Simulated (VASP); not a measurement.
# MgO (Fm-3m) in VASP: a series of runs

MgO is run at these levels: PBE; tasks: single point.

Everything below comes from runs of VASP 6.6.1. Logs are shortened: lines on timing, memory, paths and dates and some standing lists are left out, and cuts for length are marked.

## (1) The cell of the first run

It takes space group Fm-3m (No. 225, cubic). The conventional cell has a = 4.216 Å, b = 4.216 Å, c = 4.216 Å, α = 90.00°, β = 90.00°, γ = 90.00°. Within 2.8 Å of Mg (site symmetry m-3m) lie 6 O at 2.11 Å. Within 2.8 Å of O (site symmetry m-3m) lie 6 Mg at 2.11 Å.

## (2) Single point, PBE

INCAR

```
PREC = Accurate
ENCUT = 840
EDIFF = 1E-6
ISMEAR = -1
SIGMA = 0.03
LREAL = False
LASPH = True
NELM = 120
ALGO = Normal
ISIF = 2
LWAVE = False
LCHARG = True
GGA = PE
LELF = True
LVHAR = True
NBANDS = 15
GGA_COMPAT = False
```

KPOINTS

```
Automatic mesh
0
Gamma
  9 9 9
```

POSCAR

```
MgO
1.0
    0.0000000000      2.1080000000      2.1080000000
    2.1080000000      0.0000000000      2.1080000000
    2.1080000000      2.1080000000      0.0000000000
Mg O
1 1
Direct
    0.0000000000      0.0000000000      0.0000000000
    0.5000000000      0.5000000000      0.5000000000
```

Potentials or basis: VASP PAW PBE potentials, release 64 (Mg_sv, O).

On the command line:

```sh
$ cat potpaw_PBE.64/Mg_sv/POTCAR potpaw_PBE.64/O/POTCAR > POTCAR
$ mpirun -np 1 vasp_std > vasp.out
```

OUTCAR:

```text
PREC = Accurate
   ENCUT = 840
   EDIFF = 1E-6
   ISMEAR = -1
   LREAL = False
   LASPH = True
   NELM = 120
   ISIF = 2
   GGA = PE

 ion  position               nearest neighbor table
   1  0.000  0.000  0.000-   2 2.11   2 2.11   2 2.11   2 2.11   2 2.11   2 2.11
   2  0.500  0.500  0.500-   1 2.11   1 2.11   1 2.11   1 2.11   1 2.11   1 2.11

  LATTYP: Found a face centered cubic cell.
 ALAT       =     4.2160000000

  Lattice vectors:

 A1 = (   0.0000000000,   2.1080000000,   2.1080000000)
 A2 = (   2.1080000000,   0.0000000000,   2.1080000000)
 A3 = (   2.1080000000,   2.1080000000,   0.0000000000)

Analysis of symmetry for initial positions (statically):
=====================================================================
 Subroutine PRICEL returns:
 Original cell was already a primitive cell.

 Routine SETGRP: Setting up the symmetry group for a
 face centered cubic supercell.

 Subroutine GETGRP returns: Found 48 space group operations
 (whereof 48 operations were pure point group operations)
 out of a pool of 48 trial point group operations.

The static configuration has the point symmetry O_h .

Analysis of symmetry for dynamics (positions and initial velocities):
=====================================================================
 Subroutine PRICEL returns:
 Original cell was already a primitive cell.

 Routine SETGRP: Setting up the symmetry group for a
 face centered cubic supercell.

 Subroutine GETGRP returns: Found 48 space group operations
 (whereof 48 operations were pure point group operations)
 out of a pool of 48 trial point group operations.

The dynamic configuration has the point symmetry O_h .

 Subroutine INISYM returns: Found 48 space group operations
 (whereof 48 operations are pure point group operations),
 and found     1 'primitive' translations

----------------------------------------------------------------------------------------

                                     Primitive cell

  volume of cell :      18.7345

  direct lattice vectors                    reciprocal lattice vectors
     0.000000000  2.108000000  2.108000000    -0.237191651  0.237191651  0.237191651
     2.108000000  0.000000000  2.108000000     0.237191651 -0.237191651  0.237191651
     2.108000000  2.108000000  0.000000000     0.237191651  0.237191651 -0.237191651

  length of vectors
     2.981162189  2.981162189  2.981162189     0.410827990  0.410827990  0.410827990

  position of ions in fractional coordinates (direct lattice)
     0.000000000  0.000000000  0.000000000
     0.500000000  0.500000000  0.500000000

  ion indices of the primitive-cell ions
   primitive index   ion index
                 1           1
                 2           2

----------------------------------------------------------------------------------------

 KPOINTS: Automatic mesh

Automatic generation of k-mesh.
 Grid dimensions read from file:
 generate k-points for:    9    9    9

 Generating k-lattice:

  Cartesian coordinates                     Fractional coordinates (reciprocal lattice)
    -0.026354628  0.026354628  0.026354628     0.111111111  0.000000000  0.000000000
     0.026354628 -0.026354628  0.026354628     0.000000000  0.111111111  0.000000000
     0.026354628  0.026354628 -0.026354628     0.000000000  0.000000000  0.111111111

  Length of vectors
     0.045647554  0.045647554  0.045647554

  Shift w.r.t. Gamma in fractional coordinates (k-lattice)
     0.000000000  0.000000000  0.000000000

 Subroutine IBZKPT returns following result:
 ===========================================

 Found     35 irreducible k-points:

 Following reciprocal coordinates:
            Coordinates               Weight
  0.000000  0.000000  0.000000      1.000000
  0.111111  0.000000  0.000000      8.000000
  0.222222  0.000000  0.000000      8.000000
  0.333333  0.000000  0.000000      8.000000
  0.444444  0.000000  0.000000      8.000000
  0.111111  0.111111  0.000000      6.000000
[... 16 lines left out ...]
 -0.333333  0.333333  0.000000     12.000000
  0.444444  0.444444  0.000000      6.000000
 [... further k-points ...]
   k-points           NKPTS =     35   k-points in BZ     NKDIM =     35   number of bands    NBANDS=     15
   number of dos      NEDOS =    301   number of ions     NIONS =      2
   total plane-waves  NPLWV =  21952
   dimension x,y,z NGX =    28 NGY =   28 NGZ =   28
   dimension x,y,z NGXF=    56 NGYF=   56 NGZF=   56
   ions per type =               1   1
   NGX,Y,Z   is equivalent  to a cutoff of  15.61, 15.61, 15.61 a.u.
   NGXF,Y,Z  is equivalent  to a cutoff of  31.23, 31.23, 31.23 a.u.
 SYSTEM =  unknown system
   PREC   = accura    normal or accurate (medium, high low for compatibility)
   ISTART =      0    job   : 0-new  1-cont  2-samecut
   ICHARG =      2    charge: 1-file 2-atom 10-const
   ISPIN  =      1    spin polarized calculation?
   LNONCOLLINEAR =      F non collinear calculations
   LSORBIT =      F    spin-orbit coupling
   LASPH  =      T    aspherical Exc in radial PAW
   ENCUT  =  840.0 eV  61.74 Ry    7.86 a.u.   7.05  7.05  7.05*2*pi/ulx,y,z
   NELM   =    120;   NELMIN=  2; NELMDL= -5     # of ELM steps
   EDIFF  = 0.1E-05   stopping-criterion for ELM
   LREAL  =      F    real-space projection
   EDIFFG = 0.1E-04   stopping-criterion for IOM
   NSW    =      0    number of steps for IOM
   IBRION =     -1    ionic relax: 0-MD 1-quasi-New 2-CG
   NFREE  =      0    steps in history (QN), initial steepest desc. (CG)
   ISIF   =      2    stress and relaxation
   ISYM   =      2    0-nonsym 1-usesym 2-fastsym
   POTIM  = 0.5000    time-step for ionic-motion
   TEBEG  =    0.0;   TEEND  =   0.0 temperature during run
   PSTRESS=    0.0 pullay stress
   NELECT =      16.0000    total number of electrons
   NUPDOWN=      -1.0000    fix difference up-down
   EMIN   =  10.00;   EMAX   =-10.00  energy-range for DOS
   EFERMI =   0.00;   METHOD = LEGACY
   ISMEAR =    -1;   SIGMA  =   0.03  broadening in eV -4-tet -1-fermi 0-gaus
   EFERMI_NEDOS =   21; number of points for ismear=-14 and -15
   IALGO  =     38    algorithm
   IMIX   =      4    mixing-type and parameters
     AMIX     =   0.40;   BMIX     =  1.00
     AMIX_MAG =   1.60;   BMIX_MAG =  1.00
  volume/ion in A,a.u.               =       9.37        63.21
  Fermi-wavevector in a.u.,A,eV,Ry     =   1.553224  2.935169 32.824140  2.412506
  Thomas-Fermi vector in A             =   2.657486
   LORBIT       =      0    0 simple, 1 ext, 2 COOP (PROOUT), +10 PAW based schemes
   GGA     = PE    functional components
   LHFCALC =     F    Hartree Fock is set to
   AEXX    =    0.0000 exact exchange contribution
   IVDW    =     0    specifies the selected vdW correction
   LEPSILON=     F    determine dielectric tensor
   LRPA    =     F    only Hartree local field effects (RPA)
 non-spin polarized calculation
  energy-cutoff  :      840.00
  volume of cell :       18.73
 maximum number of plane-waves:      1049
   NGX = 15   NGY = 15   NGZ = 15

 number of electron      15.9999995 magnetization

 Free energy of the ion-electron system (eV)
  ---------------------------------------------------
  ext. energy  EPLUGINS =         0.00000000
  ---------------------------------------------------
  free energy    TOTEN  =       -11.87645577 eV

  energy without entropy =      -11.87645577  energy(sigma->0) =      -11.87645577

 E-fermi :   3.7205     XC(G=0): -11.3770

 val. band max:        2.8952398052   @ k =   0.0000   0.0000   0.0000
 cond. band min:       7.6078759344   @ k =   0.0000   0.0000   0.0000
 fundamental gap:      4.7126361292
 Fermi energy:         3.7205134019

 k-point     1 :       0.0000    0.0000    0.0000
  band No.  band energies     occupation
      1     -69.3825      2.00000
      2     -36.1076      2.00000
      3     -36.1076      2.00000
      4     -36.1076      2.00000
      5     -14.3390      2.00000
      6       2.8952      2.00000
      7       2.8952      2.00000
      8       2.8952      2.00000
      9       7.6079      0.00000
     10      18.6853      0.00000
     11      18.6853      0.00000
     12      18.6853      0.00000
     13      22.5909      0.00000
     14      24.3687      0.00000
     15      24.3687      0.00000

 k-point     2 :       0.1111    0.0000    0.0000
  band No.  band energies     occupation
      1     -69.3813      2.00000
      2     -36.1176      2.00000
      3     -36.1085      2.00000
      4     -36.1085      2.00000
      5     -14.2061      2.00000
      6       2.1157      2.00000
      7       2.8129      2.00000
      8       2.8129      2.00000
      9       8.3595      0.00000
     10      17.2437      0.00000
     11      18.9755      0.00000
     12      18.9755      0.00000
     13      23.5381      0.00000
     14      23.5381      0.00000
     15      24.4883      0.00000

 k-point     3 :       0.2222    0.0000    0.0000
  band No.  band energies     occupation
      1     -69.3789      2.00000
      2     -36.1432      2.00000
      3     -36.1111      2.00000
      4     -36.1111      2.00000
      5     -13.8502      2.00000
      6       0.6226      2.00000
      7       2.6122      2.00000
      8       2.6122      2.00000
      9       9.6836      0.00000
     10      15.6886      0.00000
     11      19.4834      0.00000
     12      19.4834      0.00000
     13      22.9411      0.00000
     14      22.9411      0.00000
     15      25.0643      0.00000
[... 343 lines left out ...]
 k-point    23 :      -0.3333    0.3333    0.0000
  band No.  band energies     occupation
      1     -69.3718      2.00000
      2     -36.1634      2.00000
      3     -36.1590      2.00000
      4     -36.1249      2.00000
      5     -12.8262      2.00000
      6      -0.3091      2.00000
      7      -0.1396      2.00000
      8       1.9021      2.00000
      9      13.1878      0.00000
     10      15.0853      0.00000
     11      15.4027      0.00000
     12      20.6519      0.00000
     13      21.6966      0.00000
     14      26.0699      0.00000
     15      30.4114      0.00000

 k-point    24 :       0.4444    0.4444    0.0000
  band No.  band energies     occupation
      1     -69.3715      2.00000
      2     -36.1783      2.00000
      3     -36.1353      2.00000
      4     -36.1353      2.00000
      5     -12.8630      2.00000
      6      -1.0783      2.00000
      7       1.5931      2.00000
      8       1.5931      2.00000
      9      12.1190      0.00000
     10      12.8441      0.00000
     11      15.9841      0.00000
     12      21.7548      0.00000
     13      21.7548      0.00000
     14      28.4003      0.00000
     15      29.3590      0.00000

 [... further k-points ...]

------------------------ aborting loop because EDIFF is reached ----------------------------------------

  FORCE on cell =-STRESS in cart. coord.  units (eV):
  Direction    XX          YY          ZZ          XY          YZ          ZX
  --------------------------------------------------------------------------------------
  -------------------------------------------------------------------------------------
  Total        0.5044408      0.5044408      0.5044408      0.0000000      0.0000000      0.0000000
  in kB       43.1398800     43.1398800     43.1398800      0.0000000      0.0000000      0.0000000
  external PRESSURE =      43.1398800 kB  Pullay stress =       0.0000000 kB

 VOLUME and BASIS-vectors are now :
 -----------------------------------------------------------------------------
  energy-cutoff  :      840.00
  volume of cell :       18.73
      direct lattice vectors                 reciprocal lattice vectors
     0.000000000  2.108000000  2.108000000    -0.237191651  0.237191651  0.237191651
     2.108000000  0.000000000  2.108000000     0.237191651 -0.237191651  0.237191651
     2.108000000  2.108000000  0.000000000     0.237191651  0.237191651 -0.237191651

 POSITION                                       TOTAL-FORCE (eV/Angst)
 -----------------------------------------------------------------------------------
      0.00000      0.00000      0.00000        -0.000000      0.000000      0.000000
      2.10800      2.10800      2.10800         0.000000     -0.000000     -0.000000
 -----------------------------------------------------------------------------------
    total drift:                                0.000000      0.000000      0.000000

  FREE ENERGIE OF THE ION-ELECTRON SYSTEM (eV)
  ---------------------------------------------------
  free  energy   TOTEN  =       -11.8764557729 eV

  energy  without entropy=      -11.8764557729  energy(sigma->0) =      -11.87645577
```

Run time: 17 s. Hardware: 1 thread of Intel Xeon Platinum 8259CL at 2.50GHz (Skylake/Cascade Lake), shared host; peak memory 0.16 GiB.

Results:

```
Free energy            : -11.8765 eV
Pressure               : 4.3 GPa
Band gap on the k mesh : 4.71 eV
```

Caveat: the cell stands under pressure.

## (3) Single point, PBE

INCAR

```
SYSTEM = MgO
PREC = Accurate
ENCUT = 840
EDIFF = 1E-6
ISMEAR = -1
SIGMA = 0.03
LREAL = .FALSE.
LASPH = .TRUE.
NELM = 120
ALGO = Normal
ISIF = 2
LWAVE = .FALSE.
LCHARG = .FALSE.
GGA = PE
NBANDS = 15
GGA_COMPAT = .FALSE.
```

KPOINTS

```
regular mesh
0
G
  9 9 9
  0 0 0
```

POSCAR is that of step 2.

Potentials or basis: VASP PAW PBE potentials, release 64 (Mg_sv, O).

On the command line:

```sh
$ cat potpaw_PBE.64/Mg_sv/POTCAR potpaw_PBE.64/O/POTCAR > POTCAR
$ mpirun -np 1 vasp_std > vasp.out
```

It took 12 s on 1 thread of Intel Xeon Platinum 8488C (Sapphire Rapids), shared host; peak memory 0.16 GiB.

Results (log left out):

* Free energy: -11.8765 eV
* Pressure: 4.3 GPa
* Band gap on the k mesh: 4.71 eV

Levels at points of the mesh, in eV from the valence-band top:
| k point | band 5 | band 6 | band 7 | band 8 | band 9 | band 10 | band 11 | band 12 |
| --- | --- | --- | --- | --- | --- | --- | --- | --- |
| (0.00, 0.00, 0.00) | -17.23 | 0.00 | 0.00 | 0.00 | 4.71 | 15.79 | 15.79 | 15.79 |

Caveat: the cell stands under pressure.

## (4) Single point, PBE

INCAR

```
SYSTEM = MgO
ALGO = Normal ; EDIFF = 1E-6
ENCUT = 840 ; GGA = PE
GGA_COMPAT = .FALSE. ; ISIF = 2
ISMEAR = 0 ; LASPH = .TRUE.
LCHARG = .TRUE. ; LELF = .TRUE.
LREAL = .FALSE. ; LVHAR = .TRUE.
LWAVE = .FALSE. ; NBANDS = 15
NELM = 120 ; PREC = Accurate
SIGMA = 0.05
```

KPOINTS

```
k-points
0
G
  9 9 9
  0 0 0
```

POSCAR is that of step 3.

On the command line:

```sh
$ cat potpaw_PBE.64/Mg_sv/POTCAR potpaw_PBE.64/O/POTCAR > POTCAR
$ mpirun -np 1 vasp_std > vasp.out
```

Wall time 8.7 s (1 thread of Intel Xeon 6975P-C (Granite Rapids), shared host); peak memory 0.16 GiB.

It converged, with:

```
Free energy            : -11.8765 eV
Pressure               : 4.3 GPa
Band gap on the k mesh : 4.71 eV
```

Levels at points of the mesh, in eV from the valence-band top:
```tsv
k point	band 4	band 5	band 6	band 7	band 8	band 9	band 10	band 11	band 12	band 13
(0.00, 0.00, 0.00)	-39.00	-17.23	0.00	0.00	0.00	4.71	15.79	15.79	15.79	19.70
```

Caveat: the cell stands under pressure.
